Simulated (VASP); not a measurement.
# Ir in VASP: a series of runs, part 2 of 3

VASP 6.6.1. The steps go on from the part before.

### 3 Electric field gradients, PBEsol (zz strain of -1 %)

Contents of INCAR:

```
  ALGO = Normal
  EDIFF = 1E-8
  ENCUT = 400
  GGA = PS
  GGA_COMPAT = F
  ISIF = 2
  ISMEAR = -1
  LASPH = T
  LCHARG = F
  LEFG = T
  LREAL = F
  LWAVE = F
  NBANDS = 10
  NELM = 120
  PREC = Accurate
  SIGMA = 0.05
```

Contents of KPOINTS:

```
k-points
0
Gamma
  15 15 15
```

Contents of POSCAR:

```
Ir
1.0
    0.0000000000      1.9197000000      1.9005030000
    1.9197000000      0.0000000000      1.9005030000
    1.9197000000      1.9197000000      0.0000000000
Ir
1
Direct
    0.0000000000      0.0000000000      0.0000000000
```

Potentials or basis: VASP PAW PBE potentials, release 64 (Ir).

Run with:

```bash
cat potpaw_PBE.64/Ir/POTCAR > POTCAR
mpirun -np 1 vasp_std > vasp.out
```

OUTCAR:

```text
EDIFF = 1E-8
   ENCUT = 400
   GGA = PS
   ISIF = 2
   ISMEAR = -1
   LASPH = T
   LREAL = F
   NELM = 120
   PREC = Accurate

 ion  position               nearest neighbor table
   1  0.000  0.000  0.000-

  LATTYP: Found a body centered tetragonal cell.
 ALAT       =     2.7148657757
 C/A-ratio  =     1.4000714267

  Lattice vectors:

 A1 = (   0.0000000000,  -1.9197000000,  -1.9005030000)
 A2 = (   0.0000000000,   1.9197000000,  -1.9005030000)
 A3 = (   1.9197000000,   0.0000000000,   1.9005030000)

Analysis of symmetry for initial positions (statically):
=====================================================================
 Subroutine PRICEL returns:
 Original cell was already a primitive cell.

 Routine SETGRP: Setting up the symmetry group for a
 body centered tetragonal supercell.

 Subroutine GETGRP returns: Found 16 space group operations
 (whereof 16 operations were pure point group operations)
 out of a pool of 16 trial point group operations.

The static configuration has the point symmetry D_4h.

Analysis of symmetry for dynamics (positions and initial velocities):
=====================================================================
 Subroutine PRICEL returns:
 Original cell was already a primitive cell.

 Routine SETGRP: Setting up the symmetry group for a
 body centered tetragonal supercell.

 Subroutine GETGRP returns: Found 16 space group operations
 (whereof 16 operations were pure point group operations)
 out of a pool of 16 trial point group operations.

The dynamic configuration has the point symmetry D_4h.

 Subroutine INISYM returns: Found 16 space group operations
 (whereof 16 operations are pure point group operations),
 and found     1 'primitive' translations

----------------------------------------------------------------------------------------

                                     Primitive cell

  volume of cell :      14.0077

  direct lattice vectors                    reciprocal lattice vectors
     0.000000000  1.919700000  1.900503000    -0.260457363  0.260457363  0.263088246
     1.919700000  0.000000000  1.900503000     0.260457363 -0.260457363  0.263088246
     1.919700000  1.919700000  0.000000000     0.260457363  0.260457363 -0.263088246

  length of vectors
     2.701325553  2.701325553  2.714865776     0.452649424  0.452649424  0.452649424

  position of ions in fractional coordinates (direct lattice)
     0.000000000  0.000000000  0.000000000

  ion indices of the primitive-cell ions
   primitive index   ion index
                 1           1

----------------------------------------------------------------------------------------

 KPOINTS: k-points

Automatic generation of k-mesh.
 Grid dimensions read from file:
 generate k-points for:   15   15   15

 Generating k-lattice:

  Cartesian coordinates                     Fractional coordinates (reciprocal lattice)
[... 70 lines left out ...]
   PSTRESS=    0.0 pullay stress
   NELECT =       9.0000    total number of electrons
   NUPDOWN=      -1.0000    fix difference up-down
   EMIN   =  10.00;   EMAX   =-10.00  energy-range for DOS
   EFERMI =   0.00;   METHOD = LEGACY
   ISMEAR =    -1;   SIGMA  =   0.05  broadening in eV -4-tet -1-fermi 0-gaus
   EFERMI_NEDOS =   21; number of points for ismear=-14 and -15
   IALGO  =     38    algorithm
   IMIX   =      4    mixing-type and parameters
     AMIX     =   0.40;   BMIX     =  1.00
     AMIX_MAG =   1.60;   BMIX_MAG =  1.00
  volume/ion in A,a.u.               =      14.01        94.53
  Fermi-wavevector in a.u.,A,eV,Ry     =   1.412648  2.669517 27.151431  1.995574
  Thomas-Fermi vector in A             =   2.534375
   LORBIT       =      0    0 simple, 1 ext, 2 COOP (PROOUT), +10 PAW based schemes
   GGA     = PS    functional components
   LHFCALC =     F    Hartree Fock is set to
   AEXX    =    0.0000 exact exchange contribution
   IVDW    =     0    specifies the selected vdW correction
   LEPSILON=     F    determine dielectric tensor
   LRPA    =     F    only Hartree local field effects (RPA)
 non-spin polarized calculation
  energy-cutoff  :      400.00
  volume of cell :       14.01
 maximum number of plane-waves:       269
 NGX is ok and might be reduce to    18

 number of electron       8.9999999 magnetization

 Free energy of the ion-electron system (eV)
  ---------------------------------------------------
  ext. energy  EPLUGINS =         0.00000000
  ---------------------------------------------------
  free energy    TOTEN  =        -9.82777216 eV

  energy without entropy =       -9.81982640  energy(sigma->0) =       -9.82379928

 E-fermi :  10.4733     XC(G=0): -14.1605

 val. band max:       10.4681068417   @ k =  -0.3333   0.0667   0.2667
 cond. band min:      10.4743266602   @ k =  -0.3333   0.2667   0.0667
 fundamental gap:      0.0062198186
 Fermi energy:        10.4733147805

 k-point     1 :       0.0000    0.0000    0.0000
  band No.  band energies     occupation
      1      -0.8786      2.00000
      2       6.4117      2.00000
      3       6.4117      2.00000
      4       6.5435      2.00000
      5       9.1241      2.00000
      6       9.3015      2.00000
      7      24.7200      0.00000
      8      30.2427      0.00000
      9      30.2427      0.00000
     10      30.5722      0.00000
[... 287 lines left out ...]
 k-point    24 :       0.2000    0.1333    0.0000
  band No.  band energies     occupation
      1       0.8086      2.00000
      2       5.4313      2.00000
      3       7.2443      2.00000
      4       7.3047      2.00000
      5       8.2250      2.00000
      6       9.6223      2.00000
      7      27.4551      0.00000
      8      27.5370      0.00000
      9      30.6312      0.00000
     10      31.1953      0.00000

 [... further k-points ...]

------------------------ aborting loop because EDIFF is reached ----------------------------------------

  FORCE on cell =-STRESS in cart. coord.  units (eV):
  Direction    XX          YY          ZZ          XY          YZ          ZX
  --------------------------------------------------------------------------------------
  -------------------------------------------------------------------------------------
  Total        0.0714434      0.0714434      0.4232218      0.0000000      0.0000000      0.0000000
  in kB        8.1716018      8.1716018     48.4075807      0.0000000      0.0000000      0.0000000
  external PRESSURE =      21.5835947 kB  Pullay stress =       0.0000000 kB

 VOLUME and BASIS-vectors are now :
 -----------------------------------------------------------------------------
  energy-cutoff  :      400.00
  volume of cell :       14.01
      direct lattice vectors                 reciprocal lattice vectors
     0.000000000  1.919700000  1.900503000    -0.260457363  0.260457363  0.263088246
     1.919700000  0.000000000  1.900503000     0.260457363 -0.260457363  0.263088246
     1.919700000  1.919700000  0.000000000     0.260457363  0.260457363 -0.263088246

 POSITION                                       TOTAL-FORCE (eV/Angst)
 -----------------------------------------------------------------------------------
      0.00000      0.00000      0.00000        -0.000000      0.000000     -0.000000
 -----------------------------------------------------------------------------------
    total drift:                               -0.000000      0.000000     -0.000000

  FREE ENERGIE OF THE ION-ELECTRON SYSTEM (eV)
  ---------------------------------------------------
  free  energy   TOTEN  =        -9.8277721644 eV

  energy  without entropy=       -9.8198264015  energy(sigma->0) =       -9.82379928

 Electric field gradients (V/A^2)
---------------------------------------------------------------------
 ion       V_xx      V_yy      V_zz      V_xy      V_xz      V_yz
---------------------------------------------------------------------
   1       3.768     3.768    -7.536     0.000     0.000     0.000
---------------------------------------------------------------------

 Electric field gradients after diagonalization (V/A^2)
 (convention: |V_zz| > |V_xx| > |V_yy|)
----------------------------------------------------------------------
 ion       V_xx      V_yy      V_zz     asymmetry (V_yy - V_xx)/ V_zz
----------------------------------------------------------------------
   1       3.768     3.768    -7.536       0.000
----------------------------------------------------------------------

           NMR quadrupolar parameters

 Cq : quadrupolar parameter    Cq=e*Q*V_zz/h
 eta: asymmetry parameters     (V_yy - V_xx)/ V_zz
 Q  : nuclear electric quadrupole moment in mb (millibarn)
----------------------------------------------------------------------
 ion       Cq(MHz)       eta       Q (mb)
----------------------------------------------------------------------
   1      -0.018       0.000       1.000
----------------------------------------------------------------------
```

OSZICAR:

```text
N       E                     dE             d eps       ncg     rms          rms(c)
DAV:   1     0.373474273935E+02    0.37347E+02   -0.37363E+03  6072   0.656E+02
DAV:   2    -0.974643776638E+01   -0.47094E+02   -0.44162E+02  5960   0.176E+02
DAV:   3    -0.104514045028E+02   -0.70497E+00   -0.70360E+00  6674   0.257E+01
DAV:   4    -0.104575759867E+02   -0.61715E-02   -0.61706E-02  6578   0.229E+00
DAV:   5    -0.104576904800E+02   -0.11449E-03   -0.11449E-03  6632   0.289E-01    0.162E+01
DAV:   6    -0.993254607620E+01    0.52514E+00   -0.91262E-01  6436   0.114E+01    0.641E+00
DAV:   7    -0.983497050962E+01    0.97576E-01   -0.28736E-01  6790   0.587E+00    0.146E+00
DAV:   8    -0.983295500864E+01    0.20155E-02   -0.20667E-03  6190   0.449E-01    0.122E+00
DAV:   9    -0.982778950400E+01    0.51655E-02   -0.26045E-03  6296   0.721E-01    0.439E-02
DAV:  10    -0.982777054640E+01    0.18958E-04   -0.21183E-05  8430   0.526E-02    0.228E-02
DAV:  11    -0.982777207202E+01   -0.15256E-05   -0.13361E-06  6336   0.746E-03    0.276E-03
DAV:  12    -0.982777208681E+01   -0.14796E-07   -0.26329E-08  7490   0.150E-03    0.247E-03
DAV:  13    -0.982777215888E+01   -0.72063E-07   -0.20328E-09  3420   0.344E-04    0.112E-04
DAV:  14    -0.982777216438E+01   -0.55044E-08   -0.17856E-10  3064   0.167E-04
   1 F= -.98277722E+01 E0= -.98237993E+01  d E =-.794576E-02
```

It took 19 s on 1 thread of Intel Xeon 8481C, shared host; peak memory 0.14 GiB.

Results:

- Free energy: -9.8278 eV
- Pressure: 2.2 GPa
- Band gap on the k mesh: zero (an odd number of electrons rules out a gap without spin polarisation)
- Largest electric field gradient by atom: Ir -7.5 V/Å²

Levels at points of the mesh, in eV from the Fermi level:
```
           k point  band 2  band 3  band 4  band 5  band 6  band 7
(0.00, 0.00, 0.00)   -4.06   -4.06   -3.93   -1.35   -1.17   14.25
```

Electric field gradients, principal values (V/Å²):
```tsv
atom	least	middle	greatest (by size)
1 Ir	3.768	3.768	-7.536
```

Caveat: the cell differs from its parent crystal (zz strain of -1 %); without QUAD_EFG the Cq values of the log hold for a quadrupole moment of 1 mb, not for the nuclei; the PAW data sets were made with another functional, which shifts forces and pressure a little; spin-orbit coupling is left out, which moves the levels of the heavy elements.

[end of part 2 of 3]
